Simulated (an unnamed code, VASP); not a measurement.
**Lu in VASP and in the unnamed code**

POSCAR

```
Lu
1.0
   -1.9901976986      1.9901976986      1.9901976986
    1.9901976986     -1.9901976986      1.9901976986
    1.9901976986      1.9901976986     -1.9901976986
Lu
1
Direct
    0.0000000000      0.0000000000      0.0000000000
```

INCAR.step1

```
PREC     = Accurate       # precision mode
ENCUT    = 520            # plane-wave cutoff, eV
EDIFF    = 1E-5           # SCF threshold, eV
ISMEAR   = 0              # smearing method
SIGMA    = 0.05           # smearing width, eV
LREAL    = False          # projectors in reciprocal space
LASPH    = True           # aspherical terms in the spheres
NELM     = 60             # most SCF steps
ALGO     = Normal         # electronic algorithm
ISIF     = 2              # what is computed and relaxed
LWAVE    = True           # write WAVECAR
LCHARG   = False          # write CHGCAR
GGA      = PE             # functional
NBANDS   = 18             # bands
KPAR     = 4
```

The input INCAR.step2:

```
PREC     = Accurate       # precision mode
ENCUT    = 520            # plane-wave cutoff, eV
EDIFF    = 1E-6           # SCF threshold, eV
ISMEAR   = 0              # smearing method
SIGMA    = 0.05           # smearing width, eV
LREAL    = False          # projectors in reciprocal space
LASPH    = True           # aspherical terms in the spheres
NELM     = 60             # most SCF steps
ALGO     = Normal         # electronic algorithm
ISIF     = 2              # what is computed and relaxed
LWAVE    = False          # write WAVECAR
LCHARG   = False          # write CHGCAR
GGA      = PE             # functional
LHFCALC  = True           # exact exchange
HFSCREEN = 0.2079         # screening, 1/A
PRECFOCK = Normal       
ISTART   = 1            
NBANDS   = 18             # bands
KPAR     = 4
```

File KPOINTS:

```
regular mesh
0
Gamma
  8 8 8
```

Input for the unnamed code:

```yaml
crystal:
  lattice:
    - [-1.9901976986, 1.9901976986, 1.9901976986]
    - [1.9901976986, -1.9901976986, 1.9901976986]
    - [1.9901976986, 1.9901976986, -1.9901976986]
  atoms:
    - { symbol: Lu, position: [0.0, 0.0, 0.0] }
basis:
  ecutwfc: 420
  ecutrho_ratio: 4
kpoints:
  mp_grid: { grid: [8, 8, 8] }
  band_path:
    path:
      - [[0.0, 0.0, 0.0], [0.5, -0.5, 0.5], [0.0, 0.0, 0.5], [0.0, 0.0, 0.0], [0.25, 0.25, 0.25], [0.5, -0.5, 0.5]]
      - [[0.25, 0.25, 0.25], [0.0, 0.0, 0.5]]
    npoints: 4
hamiltonian:
  xc: hse06
scf:
  occupations: { method: gaussian, width: 0.05 }
output:
  forces: true
  stress: true
  eigenvalues: true
  populations: true
  hubbard: { sites: [{ species: Lu, l: f }] }
  dos: { projected: true, de: 0.02 }
  bader: false
```

Alike in both runs: task single point; functional HSE06; k mesh 8 × 8 × 8; occupations gaussian, width 0.05 eV; no spin polarisation.

|  | VASP | unnamed code |
| --- | --- | --- |
| version | VASP 6.6.1 | unnamed code |
| potentials or method | VASP PAW PBE potentials, release 64 (Lu) | scalar-relativistic, plane waves, PAW |
| plane-wave cutoff (eV) | 520 | 420 |
| valence electrons in the cell | 25 | 25 |

The unnamed code gave:

```
pressure (GPa) : 0.1
```

Task: Estimate VASP's values.

Result: Pressure (GPa): 0.2.

The functional is the same, so the differences come from potentials, cutoffs and numerics. The unnamed code's warnings: filled band counts differ across k points, stress exchange threshold loose, stress scf threshold loose.

Neither program's run includes spin-orbit coupling.
